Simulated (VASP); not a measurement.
# MnO2: single point with LDA

Crystal: MnO2.

```
CELL_PARAMETERS angstrom
2.89417 0.00000 0.00000
-1.44708 2.50642 0.00000
0.00000 0.00000 4.66193
ATOMIC_POSITIONS crystal
Mn 0.00000 0.00000 0.50000
O 0.33333 0.66667 0.70629
O 0.66667 0.33333 0.29371
```

| Quantity | Value |
| --- | --- |
| Program | VASP 6.6.1 |
| Task | single point |
| Functional | LDA |
| Potentials or basis | VASP PAW LDA potentials, release 64 (Mn_sv, O) |
| Cutoff | 700 eV |
| k mesh | 11 × 11 × 6 |
| Occupations | fermi-dirac, width 0.05 eV |
| Spin | collinear spin, ferromagnetic start |
| Starting moments | [4.0, 0.0, 0.0] μB |
| Dipole correction | no |
| Further INCAR settings | ALGO = Normal; EDIFF = 1e-06; NBANDS = 24 |

| Quantity | Value |
| --- | --- |
| Pressure | -15.6 GPa |
| Largest force | 1.045 eV/Å |
| Band gap on the k mesh | 0.47 eV (least direct gap 0.51 eV) |
| Net moment | 3.00 μB per cell |
| Site moments | Mn +2.71; O +0.04 μB |
| Valence electrons inside the program's atomic spheres | Mn 12.76; O 4.94 |

Forces in eV/Å, atoms in the order of the input:
```
Mn   0.000  0.000  0.000
O    0.000  0.000 -1.045
O    0.000  0.000  1.045
```

Stress tensor (GPa, compression positive):
```
-17.70   0.00   0.00
  0.00 -17.70   0.00
  0.00   0.00 -11.26
```

Levels at points of the mesh, in eV from the valence-band top:
Spin up:
| k point | band 11 | band 12 | band 13 | band 14 | band 15 | band 16 | band 17 | band 18 | band 19 | band 20 |
| --- | --- | --- | --- | --- | --- | --- | --- | --- | --- | --- |
| (0.00, 0.00, 0.00) | -2.25 | -1.53 | -1.53 | -1.25 | -0.33 | 2.56 | 2.56 | 6.55 | 9.84 | 14.01 |
| (0.00, 0.00, 0.50) | -2.25 | -2.25 | -1.57 | -1.57 | -0.05 | 2.60 | 2.60 | 8.61 | 8.83 | 13.04 |
Spin down:
```
           k point  band 8  band 9  band 10  band 11  band 12  band 13  band 14  band 15  band 16  band 17
(0.00, 0.00, 0.00)   -4.96   -4.96    -1.41    -1.41    -1.08     0.48     0.48     2.02     3.93     3.93
(0.00, 0.00, 0.50)   -4.95   -4.57    -2.40    -1.46    -1.46     0.47     0.47     2.15     3.98     3.98
```

Run time: 120 s on 1 thread of AMD EPYC 9R45 96-Core Processor (Zen 5), on a shared host, peak memory 0.24 GiB.

Caveat: the stress differs along the axes, from -18 to -11 GPa; a cell with one magnetic atom can't hold antiferromagnetic order, which such compounds often take; forces of over 1 eV/Å act on the atoms, so gaps and moduli don't describe the material at rest. A k mesh can miss the band edges.
